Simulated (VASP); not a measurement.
# In in VASP: a series of runs

Runs on In. Level: PBE. Tasks: single point.

All numbers are computed with VASP 6.6.1; they aren't measurements. Logs are shortened: lines on timing, memory, paths and dates and some standing lists are left out, and cuts for length are marked.

### 1 The cell of the first run

It takes space group P-6m2 (No. 187, hexagonal). The conventional cell has a = 3.353 Å, b = 3.353 Å, c = 8.653 Å, α = 90.00°, β = 90.00°, γ = 120.00°. In (site symmetry 3m) has 10 In at 3.11 to 3.38 Å within 4.1 Å. In (site symmetry -6m2) has 12 In at 3.35 to 3.38 Å within 4.4 Å.

### 2 Single point, PBE

INCAR reads:

```
SYSTEM = In
  PREC = Accurate
  ENCUT = 520
  EDIFF = 1E-6
  ISMEAR = 0
  SIGMA = 0.2
  LREAL = .False.
  LASPH = .True.
  NELM = 100
  ALGO = Fast
  ISIF = 2
  LWAVE = .False.
  LCHARG = .True.
  GGA = PE
  LELF = .True.
  LVHAR = .True.
  NBANDS = 48
```

KPOINTS reads:

```
Automatic mesh
0
Gamma
  6 6 2
  0 0 0
```

POSCAR reads:

```
In
1.0
    3.3533591681      0.0000000000      0.0000000000
   -1.6766795841      2.9040942276      0.0000000000
    0.0000000000      0.0000000000     17.3053104000
In
6
Direct
    0.6666666667      0.3333333333      0.3398320000
    0.6666666667      0.3333333333      0.8398320000
    0.6666666667      0.3333333333      0.1601680000
    0.6666666667      0.3333333333      0.6601680000
    1.0000000000      1.0000000000      0.0000000000
    1.0000000000      1.0000000000      0.5000000000
```

Potentials or basis: VASP PAW PBE potentials, release 64 (In_d).

On the command line:

```console
> cat potpaw_PBE.64/In_d/POTCAR > POTCAR
> mpirun -np 1 vasp_std > vasp.out
```

OUTCAR:

```text
SYSTEM = In
   PREC = Accurate
   ENCUT = 520
   EDIFF = 1E-6
   ISMEAR = 0
   LREAL = .False.
   LASPH = .True.
   NELM = 100
   ISIF = 2
   GGA = PE

 ion  position               nearest neighbor table
   1  0.667  0.333  0.340-   3 3.11   6 3.38   6 3.38   6 3.38
   2  0.667  0.333  0.840-   4 3.11   5 3.38   5 3.38   5 3.38
   3  0.667  0.333  0.160-   1 3.11   5 3.38   5 3.38   5 3.38
   4  0.667  0.333  0.660-   2 3.11   6 3.38   6 3.38   6 3.38
   5  0.000  0.000  0.000-   2 3.38   3 3.38   2 3.38   3 3.38   2 3.38   3 3.38
   6  0.000  0.000  0.500-   1 3.38   4 3.38   1 3.38   4 3.38   1 3.38   4 3.38

  LATTYP: Found a hexagonal cell.
 ALAT       =     3.3533591681
 C/A-ratio  =     5.1605895857

  Lattice vectors:

 A1 = (   3.3533591681,   0.0000000000,   0.0000000000)
 A2 = (  -1.6766795841,   2.9040942276,   0.0000000000)
 A3 = (   0.0000000000,   0.0000000000,  17.3053104000)

Analysis of symmetry for initial positions (statically):
=====================================================================
 Subroutine PRICEL returns following result:

  LATTYP: Found a hexagonal cell.
 ALAT       =     3.3533591681
 C/A-ratio  =     2.5802947928

  Lattice vectors:

 A1 = (   3.3533591681,   0.0000000000,   0.0000000000)
 A2 = (  -1.6766795841,   2.9040942276,   0.0000000000)
 A3 = (   0.0000000000,   0.0000000000,   8.6526552000)

   2 primitive cells build up your supercell.

 Routine SETGRP: Setting up the symmetry group for a
 hexagonal supercell.

 Subroutine GETGRP returns: Found 12 space group operations
 (whereof 12 operations were pure point group operations)
 out of a pool of 24 trial point group operations.

The static configuration has the point symmetry D_3h.

Analysis of symmetry for dynamics (positions and initial velocities):
=====================================================================
 Subroutine PRICEL returns following result:

  LATTYP: Found a hexagonal cell.
 ALAT       =     3.3533591681
 C/A-ratio  =     2.5802947928

  Lattice vectors:

 A1 = (   3.3533591681,   0.0000000000,   0.0000000000)
 A2 = (  -1.6766795841,   2.9040942276,   0.0000000000)
 A3 = (   0.0000000000,   0.0000000000,   8.6526552000)

   2 primitive cells build up your supercell.

 Routine SETGRP: Setting up the symmetry group for a
 hexagonal supercell.

 Subroutine GETGRP returns: Found 12 space group operations
 (whereof 12 operations were pure point group operations)
 out of a pool of 24 trial point group operations.

The dynamic configuration has the point symmetry D_3h.

 Subroutine INISYM returns: Found 12 space group operations
 (whereof 12 operations are pure point group operations),
 and found     2 'primitive' translations

----------------------------------------------------------------------------------------

                                     Primitive cell

  volume of cell :      84.2636

  direct lattice vectors                    reciprocal lattice vectors
     3.353359168  0.000000000  0.000000000     0.298208438  0.172170722  0.000000000
    -1.676679584  2.904094228  0.000000000     0.000000000  0.344341444  0.000000000
     0.000000000  0.000000000  8.652655200     0.000000000  0.000000000  0.115571461

  length of vectors
     3.353359168  3.353359168  8.652655200     0.344341444  0.344341444  0.115571461

  position of ions in fractional coordinates (direct lattice)
     0.666666667  0.333333333  0.679664000
     0.666666667  0.333333333  0.320336000
     0.000000000  0.000000000  0.000000000

  ion indices of the primitive-cell ions
   primitive index   ion index
                 1           1
                 2           3
                 3           6

----------------------------------------------------------------------------------------

 KPOINTS: Automatic mesh

Automatic generation of k-mesh.
 Grid dimensions read from file:
 generate k-points for:    6    6    2

 Generating k-lattice:

  Cartesian coordinates                     Fractional coordinates (reciprocal lattice)
     0.049701406  0.028695120  0.000000000     0.166666667  0.000000000  0.000000000
     0.000000000  0.057390241  0.000000000     0.000000000  0.166666667  0.000000000
     0.000000000  0.000000000  0.028892865     0.000000000  0.000000000  0.500000000

  Length of vectors
     0.057390241  0.057390241  0.028892865

  Shift w.r.t. Gamma in fractional coordinates (k-lattice)
     0.000000000  0.000000000  0.000000000

 Subroutine IBZKPT returns following result:
 ===========================================

 Found     14 irreducible k-points:

 Following reciprocal coordinates:
            Coordinates               Weight
  0.000000  0.000000  0.000000      1.000000
  0.166667  0.000000  0.000000      6.000000
  0.333333  0.000000  0.000000      6.000000
  0.500000  0.000000  0.000000      3.000000
  0.166667  0.166667  0.000000      6.000000
  0.333333  0.166667  0.000000     12.000000
  0.333333  0.333333  0.000000      2.000000
  0.000000  0.000000  0.500000      1.000000
  0.166667  0.000000  0.500000      6.000000
  0.333333  0.000000  0.500000      6.000000
  0.500000  0.000000  0.500000      3.000000
  0.166667  0.166667  0.500000      6.000000
  0.333333  0.166667  0.500000     12.000000
  0.333333  0.333333  0.500000      2.000000
   k-points           NKPTS =     14   k-points in BZ     NKDIM =     14   number of bands    NBANDS=     48
   number of dos      NEDOS =    301   number of ions     NIONS =      6
   total plane-waves  NPLWV = 109760
   dimension x,y,z NGX =    28 NGY =   28 NGZ =  140
   dimension x,y,z NGXF=    56 NGYF=   56 NGZF=  280
   ions per type =               6
   NGX,Y,Z   is equivalent  to a cutoff of  13.88, 13.88, 13.45 a.u.
   NGXF,Y,Z  is equivalent  to a cutoff of  27.76, 27.76, 26.90 a.u.
 SYSTEM =  In
   PREC   = accura    normal or accurate (medium, high low for compatibility)
   ISTART =      0    job   : 0-new  1-cont  2-samecut
   ICHARG =      2    charge: 1-file 2-atom 10-const
   ISPIN  =      1    spin polarized calculation?
   LNONCOLLINEAR =      F non collinear calculations
   LSORBIT =      F    spin-orbit coupling
   LASPH  =      T    aspherical Exc in radial PAW
   ENCUT  =  520.0 eV  38.22 Ry    6.18 a.u.   6.24  6.24 32.18*2*pi/ulx,y,z
   NELM   =    100;   NELMIN=  2; NELMDL= -5     # of ELM steps
   EDIFF  = 0.1E-05   stopping-criterion for ELM
   LREAL  =      F    real-space projection
   EDIFFG = 0.1E-04   stopping-criterion for IOM
   NSW    =      0    number of steps for IOM
   IBRION =     -1    ionic relax: 0-MD 1-quasi-New 2-CG
   NFREE  =      0    steps in history (QN), initial steepest desc. (CG)
   ISIF   =      2    stress and relaxation
   ISYM   =      2    0-nonsym 1-usesym 2-fastsym
   POTIM  = 0.5000    time-step for ionic-motion
   TEBEG  =    0.0;   TEEND  =   0.0 temperature during run
   PSTRESS=    0.0 pullay stress
   NELECT =      78.0000    total number of electrons
   NUPDOWN=      -1.0000    fix difference up-down
   EMIN   =  10.00;   EMAX   =-10.00  energy-range for DOS
   EFERMI =   0.00;   METHOD = LEGACY
   ISMEAR =     0;   SIGMA  =   0.20  broadening in eV -4-tet -1-fermi 0-gaus
   EFERMI_NEDOS =   21; number of points for ismear=-14 and -15
   IALGO  =     68    algorithm
   IMIX   =      4    mixing-type and parameters
     AMIX     =   0.40;   BMIX     =  1.00
     AMIX_MAG =   1.60;   BMIX_MAG =  1.00
  volume/ion in A,a.u.               =      28.09       189.55
  Fermi-wavevector in a.u.,A,eV,Ry     =   1.266338  2.393032 21.818465  1.603612
  Thomas-Fermi vector in A             =   2.399544
   LORBIT       =      0    0 simple, 1 ext, 2 COOP (PROOUT), +10 PAW based schemes
   GGA     = PE    functional components
   LHFCALC =     F    Hartree Fock is set to
   AEXX    =    0.0000 exact exchange contribution
   IVDW    =     0    specifies the selected vdW correction
   LEPSILON=     F    determine dielectric tensor
   LRPA    =     F    only Hartree local field effects (RPA)
 non-spin polarized calculation
 RMM-DIIS sequential band-by-band and
 Gauss-broadening in eV      SIGMA  =   0.20
  energy-cutoff  :      520.00
  volume of cell :      168.53
 maximum number of plane-waves:      4564
 NGX is ok and might be reduce to    28

 number of electron      78.0000009 magnetization

 Free energy of the ion-electron system (eV)
  ---------------------------------------------------
  ext. energy  EPLUGINS =         0.00000000
  ---------------------------------------------------
  free energy    TOTEN  =       -15.37183904 eV

  energy without entropy =      -15.29696599  energy(sigma->0) =      -15.33440252

 E-fermi :   6.6831     XC(G=0):  -9.9000

 val. band max:        6.6699369836   @ k =   0.3333   0.0000   0.5000
 cond. band min:       6.7058939823   @ k =   0.3333   0.1667   0.0000
 fundamental gap:      0.0359569987
 Fermi energy:         6.6831309617

 k-point     1 :       0.0000    0.0000    0.0000
  band No.  band energies     occupation
      1      -8.0291      2.00000
      2      -8.0231      2.00000
      3      -7.9135      2.00000
      4      -7.9085      2.00000
      5      -7.8661      2.00000
      6      -7.8661      2.00000
[... 40 lines left out ...]
     47      15.5323      0.00000
     48      15.7836      0.00000

 k-point     2 :       0.1667    0.0000    0.0000
  band No.  band energies     occupation
      1      -8.0024      2.00000
      2      -7.9978      2.00000
      3      -7.9181      2.00000
      4      -7.9073      2.00000
      5      -7.8684      2.00000
      6      -7.8628      2.00000
[... 40 lines left out ...]
     47      13.3447      0.00000
     48      13.7692      0.00000

 k-point     3 :       0.3333    0.0000    0.0000
  band No.  band energies     occupation
      1      -8.0253      2.00000
      2      -7.9996      2.00000
      3      -7.9850      2.00000
      4      -7.9232      2.00000
      5      -7.9183      2.00000
      6      -7.9125      2.00000
[... 550 lines left out ...]
     47       9.5438      0.00000
     48       9.5438      0.00000

 k-point    14 :       0.3333    0.3333    0.5000
  band No.  band energies     occupation
      1      -7.9339      2.00000
      2      -7.9339      2.00000
      3      -7.9254      2.00000
      4      -7.9254      2.00000
      5      -7.8953      2.00000
      6      -7.8953      2.00000
[... 40 lines left out ...]
     47       8.2649      0.00000
     48       8.2649      0.00000

------------------------ aborting loop because EDIFF is reached ----------------------------------------

  FORCE on cell =-STRESS in cart. coord.  units (eV):
  Direction    XX          YY          ZZ          XY          YZ          ZX
  --------------------------------------------------------------------------------------
  -------------------------------------------------------------------------------------
  Total       -0.1566137     -0.1566137     -0.4852894      0.0000000     -0.0000000     -0.0000000
  in kB       -1.4889155     -1.4889155     -4.6136136      0.0000000     -0.0000000     -0.0000000
  external PRESSURE =      -2.5304815 kB  Pullay stress =       0.0000000 kB

 VOLUME and BASIS-vectors are now :
 -----------------------------------------------------------------------------
  energy-cutoff  :      520.00
  volume of cell :      168.53
      direct lattice vectors                 reciprocal lattice vectors
     3.353359168  0.000000000  0.000000000     0.298208438  0.172170722  0.000000000
    -1.676679584  2.904094228  0.000000000     0.000000000  0.344341444  0.000000000
     0.000000000  0.000000000 17.305310400     0.000000000  0.000000000  0.057785730

 POSITION                                       TOTAL-FORCE (eV/Angst)
 -----------------------------------------------------------------------------------
      1.67668      0.96803      5.88090        -0.000000      0.000000      0.061307
      1.67668      0.96803     14.53355        -0.000000      0.000000      0.061307
      1.67668      0.96803      2.77176         0.000000     -0.000000     -0.061307
      1.67668      0.96803     11.42441        -0.000000      0.000000     -0.061307
      0.00000      0.00000      0.00000         0.000000     -0.000000      0.000000
      0.00000      0.00000      8.65266         0.000000     -0.000000      0.000000
 -----------------------------------------------------------------------------------
    total drift:                               -0.000001      0.000001      0.000000

  FREE ENERGIE OF THE ION-ELECTRON SYSTEM (eV)
  ---------------------------------------------------
  free  energy   TOTEN  =       -15.3718390437 eV

  energy  without entropy=      -15.2969659869  energy(sigma->0) =      -15.33440252
```

Run time: 83 s. Hardware: 1 thread of Intel Xeon 6975P-C (Granite Rapids), shared host; peak memory 0.34 GiB.

Results:

```
Free energy            : -15.3718 eV
Pressure               : -0.3 GPa
Largest force          : 0.061 eV/Å
Band gap on the k mesh : zero (bands 39 and 40 overlap by 4.04 eV)
```

Forces on the atoms (eV/Å):
```
In   0.000  0.000  0.061
In   0.000  0.000  0.061
In   0.000  0.000 -0.061
In   0.000  0.000 -0.061
In   0.000  0.000  0.000
In   0.000  0.000  0.000
```

Caveat: the k points lie up to 0.36 Å⁻¹ apart, too coarse for converged energies and pressures of a metal; spin-orbit coupling is left out, which moves the levels of the heavy elements.

### 3 Single point, PBE

This run uses another cell than the first one, of 27.41 Å³/atom.

INCAR reads:

```
SYSTEM = In
PREC = Accurate ; ENCUT = 520
EDIFF = 1E-7 ; ISMEAR = 0
SIGMA = 0.1 ; LREAL = .False.
LASPH = .True. ; NELM = 80
ALGO = Fast ; ISIF = 2
LWAVE = .False. ; LCHARG = .False.
GGA = PE ; NBANDS = 48
```

KPOINTS reads:

```
Automatic mesh
0
Gamma
  6 6 1
  0 0 0
```

POSCAR reads:

```
In
1.0
    3.3897101412      0.0000000000      0.0000000000
   -1.6815564372      2.9502158446      0.0000000000
   -0.0729536686     -0.0723764630     16.4470065358
In
6
Direct
    0.7386327363      0.2522571870      0.3333681030
    0.4263124250      0.5866057529      0.8345448845
    0.3969922853      0.5740948719      0.1652478640
    0.7592277659      0.2614244597      0.6666528315
    0.0915839615      0.9016905542      0.9999166055
    0.4205841594      0.5905938409      0.5002697115
```

Potentials or basis: VASP PAW PBE potentials, release 64 (In_d).

On the command line:

```console
> cat potpaw_PBE.64/In_d/POTCAR > POTCAR
> mpirun -np 1 vasp_std > vasp.out
```

Run time: 2 min. Hardware: 1 thread of Intel Xeon 6975P-C (Granite Rapids), shared host; peak memory 0.34 GiB.

The run converged. Its results:

```yaml
Free_energy: -15.3507 eV
Pressure: 0.2 GPa
Largest_force: 0.180 eV/Å
Band_gap_on_the_k_mesh: zero (bands 39 and 40 overlap by 3.34 eV)
```

Forces in eV/Å, atoms in the order of the input:
```
In   0.014 -0.003  0.176
In  -0.004  0.007  0.135
In  -0.004  0.006 -0.133
In  -0.003 -0.015 -0.180
In  -0.009  0.008  0.003
In   0.006 -0.002 -0.001
```

Stress tensor (GPa, compression positive):
```
 1.28  0.22 -0.48
 0.22  1.56 -0.47
-0.48 -0.47 -2.38
```

Levels at points of the mesh, in eV from the Fermi level:
```csv
k point,band 37,band 38,band 39,band 40,band 41,band 42,band 43,band 44
"(0.00, 0.00, 0.00)",-3.15,0.64,0.69,5.88,5.96,7.87,7.89,8.27
"(0.50, 0.00, 0.00)",-2.20,-2.19,-1.73,-1.71,0.23,0.43,1.28,2.31
"(0.00, 0.50, 0.00)",-2.23,-2.22,-1.73,-1.70,0.21,0.43,1.23,2.35
"(0.50, 0.50, 0.00)",-2.15,-2.15,-1.72,-1.70,0.27,0.45,1.36,2.32
```

Caveat: the k points lie up to 0.38 Å⁻¹ apart, too coarse for converged energies and pressures of a metal; spin-orbit coupling is left out, which moves the levels of the heavy elements.

The gap in the log of VASP goes by the Fermi energy; the results here count the filled bands.